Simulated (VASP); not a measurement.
Runs of VASP 6.6.1 on NbAs. The structure is cubic, space group F-43m (No. 216). The conventional cell has a = 5.852 Å, b = 5.852 Å, c = 5.852 Å, α = 90.00°, β = 90.00°, γ = 90.00°. Nb (site symmetry -43m) has 4 As at 2.53 Å within 3.3 Å. Within 3.3 Å of As (site symmetry -43m) lie 4 Nb at 2.53 Å. 

| fixed moment (μB) | pressure (GPa) | moment (μB) |
| --- | --- | --- |
| - | -0.1 | 1.41 |
| 1.0 | (a) | 1.00 |
| 1.5 | 0.3 | 1.50 |
| 1.25 | (b) | 1.25 |

Alike in all rows: task single point; level r2SCAN; potentials or basis VASP PAW PBE potentials, release 64 (Nb_sv, As); spin collinear; cell as given; k mesh 12 × 12 × 12; cutoff (eV) 520; smearing gaussian 0.1 eV.

Q: Estimate the missing entries.

A: (a) -1.5; (b) -0.7.

Caveats: the PAW data sets were made with another functional, which shifts forces and pressure a little; the total moment is fixed, so each spin has its own Fermi level and the state may be an excited one (at least some runs).

Cost: 4 timed runs behind this (r2SCAN single point; inputs of 2 atoms) needed 2.5 to 6.3 min of wall time each, on one MPI rank of Intel Xeon 6975P-C (Granite Rapids). Launch command: `mpirun -np 1 vasp_std > vasp.out`. The hosts were shared, so the times are rough.
